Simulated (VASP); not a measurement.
# LiCl (Fm-3m) in VASP: G0W0 quasiparticle levels with PBE

Aim: the G0W0 quasiparticle levels of LiCl with PBE.

Everything below comes from runs of VASP 6.6.1. Logs are shortened: lines on timing, memory, paths and dates and some standing lists are left out, and cuts for length are marked.

## 1. The cell of the first run

Symmetry: Fm-3m, No. 225, cubic system. Conventional cell: a = 5.035 Å, b = 5.035 Å, c = 5.035 Å, α = 90.00°, β = 90.00°, γ = 90.00°. Within 3.3 Å of Li (site symmetry m-3m) lie 6 Cl at 2.52 Å. Cl (site symmetry m-3m) has 6 Li at 2.52 Å within 3.3 Å.

## 2. G0W0 quasiparticle levels, PBE

File POSCAR:

```
LiCl
1.0
    0.0000000000      2.5176964340      2.5176964340
    2.5176964340      0.0000000000      2.5176964340
    2.5176964340      2.5176964340      0.0000000000
Li Cl
1 1
Direct
    0.0000000000      0.0000000000      0.0000000000
    0.5000000000      0.5000000000      0.5000000000
```

File INCAR.step1:

```
  PREC = Accurate
  ENCUT = 500
  EDIFF = 1E-8
  ISMEAR = 0
  SIGMA = 0.01
  LREAL = F
  LASPH = T
  NELM = 100
  ALGO = Normal
  LWAVE = T
  LCHARG = F
  GGA = PE
```

File INCAR.step2:

```
  PREC = Accurate
  ENCUT = 500
  EDIFF = 1E-8
  ISMEAR = 0
  SIGMA = 0.01
  LREAL = F
  LASPH = T
  NELM = 1
  ALGO = Exact
  LWAVE = T
  LCHARG = F
  GGA = PE
  NBANDS = 137
  LOPTICS = T
  ISTART = 1
```

File INCAR.step3:

```
  PREC = Accurate
  ENCUT = 500
  EDIFF = 1E-8
  ISMEAR = 0
  SIGMA = 0.01
  LREAL = F
  LASPH = T
  ALGO = EVGW0
  LWAVE = F
  LCHARG = F
  GGA = PE
  NELMGW = 1
  NBANDS = 137
  ENCUTGW = 150.0
  NOMEGA = 96
  PRECFOCK = Fast
  ISTART = 1
  NBANDSGW = 12
  OMEGAMAX = 20
```

File KPOINTS:

```
Automatic mesh
0
Gamma
  6 6 6
```

Potentials or basis: VASP PAW PBE potentials, release 64 (Li_GW, Cl_GW).

On the command line:

```
$ cat potpaw_PBE.64/Li_GW/POTCAR potpaw_PBE.64/Cl_GW/POTCAR > POTCAR
$ cp INCAR.step1 INCAR
$ mpirun -np 1 vasp_std > vasp.out
$ cp INCAR.step2 INCAR
$ mpirun -np 1 vasp_std > vasp.out
$ cp INCAR.step3 INCAR
$ mpirun -np 1 vasp_std > vasp.out
```

OUTCAR:

```text
PREC = Accurate
   ENCUT = 500
   EDIFF = 1E-8
   ISMEAR = 0
   LREAL = F
   LASPH = T
   GGA = PE
   NELMGW = 1
   ENCUTGW = 150.0
   PRECFOCK = Fast
   ISTART = 1

 ion  position               nearest neighbor table
   1  0.000  0.000  0.000-   2 2.52   2 2.52   2 2.52   2 2.52   2 2.52   2 2.52
   2  0.500  0.500  0.500-   1 2.52   1 2.52   1 2.52   1 2.52   1 2.52   1 2.52

  LATTYP: Found a face centered cubic cell.
 ALAT       =     5.0353928680

  Lattice vectors:

 A1 = (   0.0000000000,   2.5176964340,   2.5176964340)
 A2 = (   2.5176964340,   0.0000000000,   2.5176964340)
 A3 = (   2.5176964340,   2.5176964340,   0.0000000000)

Analysis of symmetry for initial positions (statically):
=====================================================================
 Subroutine PRICEL returns:
 Original cell was already a primitive cell.

 Routine SETGRP: Setting up the symmetry group for a
 face centered cubic supercell.

 Subroutine GETGRP returns: Found 48 space group operations
 (whereof 48 operations were pure point group operations)
 out of a pool of 48 trial point group operations.

The static configuration has the point symmetry O_h .

Analysis of symmetry for dynamics (positions and initial velocities):
=====================================================================
 Subroutine PRICEL returns:
 Original cell was already a primitive cell.

 Routine SETGRP: Setting up the symmetry group for a
 face centered cubic supercell.

 Subroutine GETGRP returns: Found 48 space group operations
 (whereof 48 operations were pure point group operations)
 out of a pool of 48 trial point group operations.

The dynamic configuration has the point symmetry O_h .

 Subroutine INISYM returns: Found 48 space group operations
 (whereof 48 operations are pure point group operations),
 and found     1 'primitive' translations

----------------------------------------------------------------------------------------

                                     Primitive cell

  volume of cell :      31.9183

  direct lattice vectors                    reciprocal lattice vectors
     0.000000000  2.517696434  2.517696434    -0.198594236  0.198594236  0.198594236
     2.517696434  0.000000000  2.517696434     0.198594236 -0.198594236  0.198594236
     2.517696434  2.517696434  0.000000000     0.198594236  0.198594236 -0.198594236

  length of vectors
     3.560560443  3.560560443  3.560560443     0.343975307  0.343975307  0.343975307

  position of ions in fractional coordinates (direct lattice)
     0.000000000  0.000000000  0.000000000
     0.500000000  0.500000000  0.500000000

  ion indices of the primitive-cell ions
   primitive index   ion index
                 1           1
                 2           2

----------------------------------------------------------------------------------------

 KPOINTS: Automatic mesh

Automatic generation of k-mesh.
 Grid dimensions read from file:
 generate k-points for:    6    6    6

 Generating k-lattice:

  Cartesian coordinates                     Fractional coordinates (reciprocal lattice)
    -0.033099039  0.033099039  0.033099039     0.166666667  0.000000000  0.000000000
     0.033099039 -0.033099039  0.033099039     0.000000000  0.166666667  0.000000000
     0.033099039  0.033099039 -0.033099039     0.000000000  0.000000000  0.166666667

  Length of vectors
     0.057329218  0.057329218  0.057329218

  Shift w.r.t. Gamma in fractional coordinates (k-lattice)
     0.000000000  0.000000000  0.000000000

 Subroutine IBZKPT returns following result:
 ===========================================

 Found     16 irreducible k-points:

 Following reciprocal coordinates:
            Coordinates               Weight
  0.000000  0.000000  0.000000      1.000000
  0.166667  0.000000  0.000000      8.000000
  0.333333  0.000000  0.000000      8.000000
  0.500000  0.000000  0.000000      4.000000
  0.166667  0.166667  0.000000      6.000000
  0.333333  0.166667  0.000000     24.000000
[... 8 lines left out ...]
 -0.333333  0.333333  0.166667     24.000000
 -0.333333  0.500000  0.166667     12.000000
   k-points           NKPTS =     16   k-points in BZ     NKDIM =    216   number of bands    NBANDS=    137
   number of dos      NEDOS =    301   number of ions     NIONS =      2
   total plane-waves  NPLWV =  21952
   dimension x,y,z NGX =    28 NGY =   28 NGZ =   28
   dimension x,y,z NGXF=    56 NGYF=   56 NGZF=   56
   ions per type =               1   1
   NGX,Y,Z   is equivalent  to a cutoff of  13.07, 13.07, 13.07 a.u.
   NGXF,Y,Z  is equivalent  to a cutoff of  26.15, 26.15, 26.15 a.u.
 SYSTEM =  unknown system
   PREC   = accura    normal or accurate (medium, high low for compatibility)
   ISTART =      1    job   : 0-new  1-cont  2-samecut
   ICHARG =      0    charge: 1-file 2-atom 10-const
   ISPIN  =      1    spin polarized calculation?
   LNONCOLLINEAR =      F non collinear calculations
   LSORBIT =      F    spin-orbit coupling
   LASPH  =      T    aspherical Exc in radial PAW
   ENCUT  =  500.0 eV  36.75 Ry    6.06 a.u.   6.49  6.49  6.49*2*pi/ulx,y,z
   NELM   =     60;   NELMIN=  2; NELMDL=  0     # of ELM steps
   EDIFF  = 0.1E-07   stopping-criterion for ELM
   LREAL  =      F    real-space projection
   EDIFFG = 0.1E-06   stopping-criterion for IOM
   NSW    =      0    number of steps for IOM
   IBRION =     -1    ionic relax: 0-MD 1-quasi-New 2-CG
   NFREE  =      0    steps in history (QN), initial steepest desc. (CG)
   ISIF   =      0    stress and relaxation
   ISYM   =      3    0-nonsym 1-usesym 2-fastsym
   POTIM  = 0.5000    time-step for ionic-motion
   TEBEG  =    0.0;   TEEND  =   0.0 temperature during run
   PSTRESS=    0.0 pullay stress
   NELECT =       8.0000    total number of electrons
   NUPDOWN=      -1.0000    fix difference up-down
   EMIN   =  10.00;   EMAX   =-10.00  energy-range for DOS
   EFERMI =   0.00;   METHOD = LEGACY
   ISMEAR =     0;   SIGMA  =   0.01  broadening in eV -4-tet -1-fermi 0-gaus
   EFERMI_NEDOS =   21; number of points for ismear=-14 and -15
   IALGO  =     38    algorithm
   IMIX   =      4    mixing-type and parameters
     AMIX     =   0.40;   BMIX     =  1.00
     AMIX_MAG =   1.60;   BMIX_MAG =  1.00
  volume/ion in A,a.u.               =      15.96       107.70
  Fermi-wavevector in a.u.,A,eV,Ry     =   1.032186  1.950549 14.495766  1.065409
  Thomas-Fermi vector in A             =   2.166372
   LORBIT       =      0    0 simple, 1 ext, 2 COOP (PROOUT), +10 PAW based schemes
   GGA     = PE    functional components
   LHFCALC =     T    Hartree Fock is set to
   PRECFOCK=fast      Normal, Fast or Accurate (Low or Medium for compatibility)
   ENCUT4O =  -1.0   cutoff for four orbital integrals eV
   NKREDX  =     1    reduce k-point grid by
   NKREDY  =     1    reduce k-point grid by
   NKREDZ  =     1    reduce k-point grid by
   AEXX    =    1.0000 exact exchange contribution
   HFSCREEN=    0.0000 screening length (either q_TF or 0.3 A-1)
   HFSCREENC=   0.0000 screening length for correlation (either q_TF or 0.3 A-1)
   ENCUTFOCK=  -1.0 apply spherical cutoff to Coloumb kernel
   IVDW    =     0    specifies the selected vdW correction
   LEPSILON=     F    determine dielectric tensor
   LRPA    =     F    only Hartree local field effects (RPA)
   LRPAFORCE           =     F    calculate RPA forces
   ENCUTGW             = 150.0    cutoff for response function in eV
   ENCUTGWSOFT         = 120.0    soft cutoff for Coulomb kernel in GW response function in eV
   ENCUTLF             =  -1.0    cutoff for local field effects
   NELMGW              =     1    number of iterations in solving QP/BSE equation
   NELMHF              =     1    number of iterations in the inner HF iteration
   NKREDLFX            =     1    NKREDLFY  =   1   NKREDLFZ  =   1
 non-spin polarized calculation
 Gauss-broadening in eV      SIGMA  =   0.01
  energy-cutoff  :      500.00
  volume of cell :       31.92
 maximum number of plane-waves:       869
 NGX is ok and might be reduce to    28
   NGX = 13   NGY = 13   NGZ = 13
 maximum number of plane-waves:       138

 QP shifts <psi_nk| G(iteration)W_0 |psi_nk>: iteration 1
 for sc-GW calculations column KS-energies equals QP-energies in previous step
 and V_xc(KS)=  KS-energies - (<T + V_ion + V_H > + <T+V_H+V_ion>^1  + <V_x>^1)

 k-point   1 :       0.0000    0.0000    0.0000
  band No.  KS-energies  QP-energies   sigma(KS)   V_xc(KS)     V^pw_x(r,r')   Z            occupation Imag(sigma)

      1     -14.2165     -15.7130     -16.5731     -14.7103     -24.1459       0.8034       2.0000       1.6046
      2      -0.6005      -2.3309     -16.9888     -14.8270     -18.9767       0.8005       2.0000       0.0306
      3      -0.6005      -2.3309     -16.9888     -14.8270     -18.9767       0.8005       2.0000       0.0306
      4      -0.6005      -2.3309     -16.9888     -14.8270     -18.9767       0.8005       2.0000       0.0306
      5       6.0516       6.8669      -7.8848      -8.8555      -4.3058       0.8399       0.0000      -0.0448
      6      11.2205      12.4291      -8.3354      -9.7918      -4.4168       0.8299       0.0000      -0.0572
      7      11.2205      12.4291      -8.3354      -9.7918      -4.4168       0.8299       0.0000      -0.0572
      8      11.2205      12.4291      -8.3354      -9.7918      -4.4168       0.8299       0.0000      -0.0572
      9      13.8573      15.3652      -9.4263     -11.3054      -5.0042       0.8025       0.0000      -0.0800
     10      13.8573      15.3652      -9.4263     -11.3054      -5.0042       0.8025       0.0000      -0.0800
     11      14.2676      15.3542      -6.0724      -7.4445      -1.4951       0.7919       0.0000      -0.0987
     12      14.2676      15.3542      -6.0724      -7.4445      -1.4951       0.7919       0.0000      -0.0987

 k-point   2 :       0.1667    0.0000    0.0000
  band No.  KS-energies  QP-energies   sigma(KS)   V_xc(KS)     V^pw_x(r,r')   Z            occupation Imag(sigma)
[... 225 lines left out ...]
      1     -13.2845     -14.4059     -17.0733     -15.5412     -24.6331       0.7319       2.0000       1.2745
      2      -3.3673      -5.4120     -15.0383     -12.4300     -17.5247       0.7839       2.0000       0.0499
      3      -2.4183      -4.3663     -15.6039     -13.1377     -17.8950       0.7899       2.0000       0.0401
      4      -1.7732      -3.6611     -16.1261     -13.7450     -18.3086       0.7928       2.0000       0.0346
      5       8.2147       9.3284      -7.6218      -8.9543      -3.9841       0.8358       0.0000      -0.0491
      6       8.7838       9.7754      -8.2475      -9.4344      -4.6124       0.8355       0.0000      -0.0492
      7      10.8964      12.1856      -7.7199      -9.2893      -3.6611       0.8215       0.0000      -0.0633
      8      11.1041      12.3090      -9.1692     -10.6571      -5.0007       0.8098       0.0000      -0.0671
      9      14.7262      15.9078      -7.4435      -8.9581      -2.7557       0.7802       0.0000      -0.1089
     10      16.7348      18.0438      -8.7044     -10.4063      -3.6743       0.7692       0.0000      -0.1770
     11      17.6285      19.3579     -10.8716     -13.1102      -5.4964       0.7725       0.0000      -0.2028
     12      18.4672      19.8075      -9.9894     -11.7390      -4.4614       0.7661       0.0000      -0.3657
```

Run time: 6.3 min. Hardware: 1 thread of AMD EPYC 9R45 (Zen 5), shared host; peak memory 0.69 GiB.

Results:

| Item | Value |
| --- | --- |
| Quasiparticle gap | 9.20 eV |
| Least direct quasiparticle gap | 9.20 eV |
| Band gap of the starting levels on the mesh | 6.65 eV |
| Least direct gap of the starting levels on the mesh | 6.65 eV |

Caveat: the k points lie up to 0.36 Å⁻¹ apart; bands, screening cutoff and mesh are small and nothing is extrapolated, so the quasiparticle values aren't converged.
